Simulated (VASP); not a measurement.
Crystal: CsPbCl3.

```
CELL_PARAMETERS angstrom
5.67984 0.00000 0.00000
0.00000 5.67984 0.00000
0.00000 0.00000 5.67984
ATOMIC_POSITIONS crystal
Cs 0.00000 0.00000 0.00000
Pb 0.50000 0.50000 0.50000
Cl 0.00000 0.50000 0.50000
Cl 0.50000 0.00000 0.50000
Cl 0.50000 0.50000 0.00000
```

Program: VASP 6.6.1. Alike in all runs: task single point; no spin polarisation; cell as given; cutoff (eV) 500.

**Question.** Order these runs on this cell by their pressure, lowest first.
A. level PBE; potentials or basis VASP PAW PBE potentials, release 64 (Cs_sv, Pb_d, Cl); k mesh 4 × 4 × 4; smearing gaussian 0.1 eV
B. level LDA; potentials or basis VASP PAW LDA potentials, release 64 (Cs_sv, Pb_d, Cl); k mesh 2 × 2 × 2; smearing fermi-dirac 0.0022 eV
C. level LDA; potentials or basis VASP PAW LDA potentials, release 64 (Cs_sv, Pb_d, Cl); k mesh 1 × 1 × 1; smearing gaussian 0.0033 eV

**Answer.** C (-5.0 GPa), B (-0.9 GPa), A (0.7 GPa).

Caveats: some runs use coarse meshes.

Wall-clock times with 5 atoms in the input: LDA single point (2 runs), 9.4 to 23 s each; PBE single point, 49 s. They ran on one MPI rank of Intel Xeon Platinum 8375C (Ice Lake). Each time covers all that its run computed. The hosts were shared, so the times are rough.
